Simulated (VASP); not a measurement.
Pb: single point with PBE

The system is Pb.

```
CELL_PARAMETERS angstrom
0.00000 2.53528 2.53528
2.53528 0.00000 2.53528
2.53528 2.53528 0.00000
ATOMIC_POSITIONS crystal
Pb 0.00000 0.00000 0.00000
```

This cell differs from its parent crystal: atoms taken out, then relaxed in part.

| Property | Result |
| --- | --- |
| Program | VASP 6.6.1 |
| Task | single point |
| Functional | PBE |
| Potentials or basis | VASP PAW PBE potentials, release 64 (Pb_d) |
| Cutoff | 500 eV |
| k mesh | 6 × 6 × 6 |
| Occupations | gaussian, width 0.1 eV |
| Spin | no spin polarisation |

- Pressure: 0.1 GPa
- Band gap on the k mesh: zero (bands 7 and 8 overlap by 8.26 eV)

Levels at points of the mesh, in eV from the Fermi level:
```
           k point  band 5  band 6  band 7  band 8  band 9  band 10
(0.00, 0.00, 0.00)  -16.98  -11.36    6.79    6.79    6.79     9.63
(0.50, 0.00, 0.00)  -16.87   -8.14   -3.93    5.11    5.11     8.77
(0.50, 0.50, 0.00)  -16.84   -6.89   -3.07    1.89    1.89     5.11
```

Run time: 4.5 s on 1 thread of Intel(R) Xeon(R) Platinum 8488C (Sapphire Rapids) (shared host), peak memory 0.15 GiB.

Caveat: the cell differs from its parent crystal (atoms taken out, then relaxed in part); spin-orbit coupling is left out, which moves the levels of the heavy elements.
